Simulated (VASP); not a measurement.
Set up this calculation in VASP 6.6.1, as the native input.

| Item | Value |
| --- | --- |
| Task | single point |
| Functional | PBE |
| Potentials or basis | VASP PAW PBE potentials, release 64 (In_d, As) |
| Cutoff | 500 eV |
| k mesh | 10 × 10 × 8 |
| Occupations | gaussian, width 0.15 eV |
| Spin | no spin polarisation |
| Dipole correction | no |
| Further INCAR settings | ALGO = Normal; EDIFF = 1e-06; NBANDS = 26 |

The structure of InAs lies in POSCAR:

```
InAs
1.0
    0.0000000000     -3.0934008791     -3.0934008791
    0.0000000000      3.0934008791     -3.0934008791
    6.1868017581      0.0000000000      0.0000000000
In As
2 2
Direct
    0.4968042451      0.5031957549      0.5000000000
   -0.0031957549      0.0031957549      0.0000000000
    0.0048975224      0.4951024776      0.2500000000
    0.5048975224     -0.0048975224      0.7500000000
```

This cell differs from its parent crystal: atoms displaced along a vibrational mode.

The input as run:

INCAR

```
SYSTEM = InAs
PREC = Accurate
ENCUT = 500
EDIFF = 1E-6
ISMEAR = 0
SIGMA = 0.15
LREAL = .False.
LASPH = .True.
NELM = 120
ALGO = Normal
ISIF = 2
LWAVE = .False.
LCHARG = .True.
GGA = PE
LELF = .True.
LVHAR = .True.
NBANDS = 26
GGA_COMPAT = .False.
```

KPOINTS

```
Automatic mesh
0
Gamma
  10 10 8
  0 0 0
```

Potentials or basis: VASP PAW PBE potentials, release 64 (In_d, As).

Run with:

```sh
$ cat potpaw_PBE.64/In_d/POTCAR potpaw_PBE.64/As/POTCAR > POTCAR
$ mpirun -np 1 vasp_std > vasp.out
```

It gave:

```
Pressure               : 0.1 GPa
Largest force          : 0.332 eV/Å
Band gap on the k mesh : 0.09 eV
```

Caveat: the cell differs from its parent crystal (atoms displaced along a vibrational mode); the smearing spreads over this small gap; semilocal functionals underestimate gaps, and a narrow one can read as zero; spin-orbit coupling is left out, which moves the levels of the heavy elements.

It took 6.4 min on 1 thread of Oxide Virtual Turin-like Processor, with other jobs on the host, peak memory 0.61 GiB.
